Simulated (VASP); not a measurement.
Here is a VASP 6.6.1 calculation.

Contents of POSCAR:

```
PaSb
1.0
    0.0000000000      3.5401899035      3.5401899035
    3.5401899035      0.0000000000      3.5401899035
    3.5401899035      3.5401899035      0.0000000000
Pa Sb
1 1
Direct
    0.0000000000      0.0000000000      0.0000000000
    0.2500000000      0.2500000000      0.2500000000
```

The input INCAR.step1:

```
PREC = Accurate
ENCUT = 520
ISMEAR = 0
SIGMA = 0.05
LREAL = F
LASPH = T
NELM = 150
ISPIN = 2
MAGMOM = 1.66 0
LMAXMIX = 6
NBANDS = 20
GGA = PE
ALGO = Normal
EDIFF = 1E-4
LWAVE = T
LCHARG = F
```

File INCAR.step2:

```
PREC = Accurate
ENCUT = 520
EDIFF = 1E-7
ISMEAR = 0
SIGMA = 0.05
LREAL = F
LASPH = T
NELM = 150
ALGO = Normal
ISIF = 2
LWAVE = F
LCHARG = F
ISPIN = 2
MAGMOM = 1.66 0
LORBIT = 11
LMAXMIX = 6
METAGGA = R2SCAN
LMIXTAU = T
NBANDS = 20
ISTART = 1
```

KPOINTS

```
Automatic mesh
0
Gamma
  8 8 8
```

Potentials or basis: VASP PAW PBE potentials, release 64 (Pa, Sb).

The run is started by

```console
$ cat potpaw_PBE.64/Pa/POTCAR potpaw_PBE.64/Sb/POTCAR > POTCAR
$ cp INCAR.step1 INCAR
$ mpirun -np 1 vasp_std > vasp.out
$ cp INCAR.step2 INCAR
$ mpirun -np 1 vasp_std > vasp.out
```

Predict the pressure.

-0.8 GPa.

Predict the net moment.

2.00 μB per cell.

Caveat: the PAW data sets were made with another functional, which shifts forces and pressure a little.

The r2SCAN single point behind this (2 atoms in its input) took 5.4 min (wall time) on one MPI rank of Intel Xeon Platinum 8488C (Sapphire Rapids). The host was shared, so the time is rough.
